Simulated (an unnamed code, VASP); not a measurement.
## Two plane-wave programs on ZrTi3C4

INCAR

```
PREC = Accurate ; ENCUT = 520
EDIFF = 1E-7 ; ISMEAR = 0
SIGMA = 0.1 ; LREAL = F
LASPH = T ; NELM = 100
ALGO = Normal ; ISIF = 2
LWAVE = F ; LCHARG = F
GGA = PE ; NBANDS = 42
```

Contents of KPOINTS:

```
regular mesh
0
Gamma
  4 4 6
```

Contents of POSCAR:

```
ZrTi3C4
1.0
    3.3979412100     -4.8054145400      0.0000000000
    3.3979412100      4.8054145400      0.0000000000
    0.0000000000      0.0000000000      3.3979412100
Zr Ti C
1 3 4
Direct
    0.5000000000      0.5000000000      0.0000000000
    0.0000000000      0.0000000000      0.0000000000
    0.0000000000      0.5000000000      0.5000000000
    0.5000000000      0.0000000000      0.5000000000
    0.7500000000      0.2500000000      0.0000000000
    0.2500000000      0.7500000000      0.0000000000
    0.7500000000      0.7500000000      0.5000000000
    0.2500000000      0.2500000000      0.5000000000
```

Input for the unnamed code:

```yaml
crystal:
  lattice:
    - [3.39794121, -4.80541454, 0.0]
    - [3.39794121, 4.80541454, 0.0]
    - [0.0, 0.0, 3.39794121]
  atoms:
    - { symbol: Zr, position: [0.5, 0.5, 0.0] }
    - { symbol: Ti, position: [0.0, 0.0, 0.0] }
    - { symbol: Ti, position: [0.0, 0.5, 0.5] }
    - { symbol: Ti, position: [0.5, 0.0, 0.5] }
    - { symbol: C, position: [0.75, 0.25, 0.0] }
    - { symbol: C, position: [0.25, 0.75, 0.0] }
    - { symbol: C, position: [0.75, 0.75, 0.5] }
    - { symbol: C, position: [0.25, 0.25, 0.5] }
basis:
  ecutwfc: 420
kpoints:
  mp_grid: { grid: [4, 4, 6] }
hamiltonian:
  xc: pbe
scf:
  occupations: { method: gaussian, width: 0.1 }
  lower_state_search: "off"
output:
  forces: true
  stress: true
  eigenvalues: true
```

Alike in both runs: task single point; functional PBE; k mesh 4 × 4 × 6; occupations gaussian, width 0.1 eV; no spin polarisation.

|  | VASP | unnamed code |
| --- | --- | --- |
| version | VASP 6.6.1 | unnamed code |
| potentials or method | VASP PAW PBE potentials, release 64 (Zr_sv, Ti_sv, C) | scalar-relativistic, plane waves, PAW |
| plane-wave cutoff (eV) | 520 | 420 |
| valence electrons in the cell | 64 | 64 |

|  | VASP | unnamed code | unnamed code less VASP |
| --- | --- | --- | --- |
| gap on the k mesh at the Fermi level (eV) | none | none | - |
| rms of the force components (eV/Å) | 0.254 | 0.254 | 0.0000 |

Atom by atom the forces differ by 0.000 eV/Å (rms over components). A gap of «none» marks a metal or a gap that the smearing closes. The functional is the same, so the differences come from potentials, cutoffs and numerics.

Time and hardware:

- unnamed code: 7.3 s of wall time on 1 thread of an Arm Neoverse V1, started by `dft run input.yaml --threads 1 --pin off --max-ram 2560MiB --backend cpu --events-out ev --progress --plain --runs-dir out`.

Each time is that of a single run on a shared host, so it is rough. A run may also have computed things that aren't shown. The unnamed code was a development build.
